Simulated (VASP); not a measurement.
Here is a VASP 6.6.1 calculation.

File INCAR:

```
SYSTEM = CeC
PREC = Accurate
ENCUT = 600
EDIFF = 1E-6
ISMEAR = -1
SIGMA = 0.05
LREAL = .FALSE.
LASPH = .TRUE.
NELM = 200
ALGO = Normal
ISIF = 2
LWAVE = .FALSE.
LCHARG = .TRUE.
ISPIN = 2
MAGMOM = 0.2 0
LORBIT = 11
NUPDOWN = 0.2
LMAXMIX = 6
GGA = PE
LELF = .TRUE.
LVHAR = .TRUE.
NBANDS = 19
GGA_COMPAT = .FALSE.
```

Contents of KPOINTS:

```
regular mesh
0
G
  7 7 7
  0 0 0
```

POSCAR

```
CeC
1.0
    0.0000000000      2.5960690000      2.5960690000
    2.5960690000      0.0000000000      2.5960690000
    2.5960690000      2.5960690000      0.0000000000
Ce C
1 1
Direct
    0.0000000000      0.0000000000      0.0000000000
    0.5000000000      0.5000000000      0.5000000000
```

Potentials or basis: VASP PAW PBE potentials, release 64 (Ce, C).

Launch:

```console
$ cat potpaw_PBE.64/Ce/POTCAR potpaw_PBE.64/C/POTCAR > POTCAR
$ mpirun -np 1 vasp_std > vasp.out
```

Question: Predict the pressure.

Answer: 0.2 GPa.

Caveat: the magnetic or orbital state may not be the lowest; the total moment is fixed, so each spin has its own Fermi level and the state may be an excited one. The state reached can hang on the start; a lower one may exist.

Run time: the PBE single point behind this (2 atoms in its input) took 48 s (wall time) on one MPI rank of Intel Xeon 8481C. The host was shared with other jobs, which can slow a run.
